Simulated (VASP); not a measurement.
Write the native input for VASP 6.6.1 that does the following.

| Item | Value |
| --- | --- |
| Task | single point |
| Functional | PBE |
| Potentials or basis | VASP PAW PBE potentials, release 64 (Zn, Cu, Sn_d, Se) |
| Cutoff | 520 eV |
| k mesh | 6 × 6 × 6 |
| Occupations | fermi-dirac, width 0.02 eV |
| Spin | no spin polarisation |
| Dipole correction | no |
| Further INCAR settings | ALGO = Normal; EDIFF = 1e-06; NBANDS = 46 |

The structure of ZnCu2SnSe4 lies in POSCAR:

```
ZnCu2SnSe4
1.0
   -2.8497305688      2.8497305688      5.6916833127
    2.8497305688     -2.8497305688      5.6916833127
    2.8497305688      2.8497305688     -5.6916833127
Zn Cu Sn Se
1 2 1 4
Direct
    0.7500000000      0.2500000000      0.5000000000
    0.2500000000      0.7500000000      0.5000000000
    0.0000000000      0.0000000000      0.0000000000
    0.5000000000      0.5000000000      0.0000000000
    0.6291533399      0.6368073584      0.5258262292
    0.1109811293      0.1033271107      0.4741737708
    0.8966728893      0.3708466601      0.0076540185
    0.3631926416      0.8890188707      0.9923459815
```

One way to write it, as run:

INCAR

```
ALGO = Normal
EDIFF = 1E-6
ENCUT = 520
GGA = PE
ISIF = 2
ISMEAR = -1
LASPH = True
LCHARG = True
LELF = True
LREAL = False
LVHAR = True
LWAVE = False
NBANDS = 46
NELM = 60
PREC = Accurate
SIGMA = 0.02
```

KPOINTS

```
k-points
0
Gamma
  6 6 6
```

Potentials or basis: VASP PAW PBE potentials, release 64 (Zn, Cu, Sn_d, Se).

Launch:

```console
$ cat potpaw_PBE.64/Zn/POTCAR potpaw_PBE.64/Cu/POTCAR potpaw_PBE.64/Sn_d/POTCAR potpaw_PBE.64/Se/POTCAR > POTCAR
$ mpirun -np 1 vasp_std > vasp.out
```

It gave:

The pressure is 2.4 GPa and the largest force is 0.147 eV/Å. The band gap on the k mesh is 0.04 eV.

Caveat: semilocal functionals underestimate gaps, and a narrow one can read as zero; spin-orbit coupling is left out, which moves the levels of the heavy elements.

Run time: 5 min on 1 thread of Intel(R) Xeon(R) 6975P-C (Granite Rapids), with other jobs on the host, peak memory 0.6 GiB.
